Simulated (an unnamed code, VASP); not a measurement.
# Two plane-wave programs on Zr3W

```
Zr W
1.0
     5.49415    0.00000    0.00000
     0.00000    5.49415    0.00000
     0.00000    0.00000    5.49415
Zr W
6 2
Cartesian
  1.3735 0.0000 2.7471
  2.7471 4.1206 0.0000
  4.1206 0.0000 2.7471
  2.7471 1.3735 0.0000
  0.0000 2.7471 4.1206
  0.0000 2.7471 1.3735
  0.0000 0.0000 0.0000
  2.7471 2.7471 2.7471
```

Change from the starting cell: species swapped into the Nb3Ga type (Pm-3n, No. 223).

Alike in both runs: task single point; functional PBE; k mesh 4 × 4 × 4; occupations gaussian, width 0.1 eV; no spin polarisation.

|  | VASP | unnamed code |
| --- | --- | --- |
| version | VASP 6.6.1 | unnamed code |
| potentials or method | VASP PAW PBE potentials, release 64 (Zr_sv, W_sv) | scalar-relativistic, plane waves, PAW |
| plane-wave cutoff (eV) | 500 | 420 |
| valence electrons in the cell | 100 | 100 |

|  | VASP | unnamed code | unnamed code less VASP |
| --- | --- | --- | --- |
| gap on the k mesh at the Fermi level (eV) | none | none | - |
| pressure (GPa) | 0.1 | 0.0 | -0.09 |

A gap of «none» marks a metal or a gap that the smearing closes.

Neither program's run includes spin-orbit coupling.

Run times:

- unnamed code: 13 s of wall time on 1 thread of an Intel Xeon at 2.5 GHz (Skylake/Cascade Lake), started by `dft run input.yaml --threads 1 --pin off --max-ram 2560MiB --backend cpu --events-out ev --progress --plain --runs-dir out`.

Each time is that of a single run on a shared host, so it is rough. A run may also have computed things that aren't shown. The unnamed code was a development build.
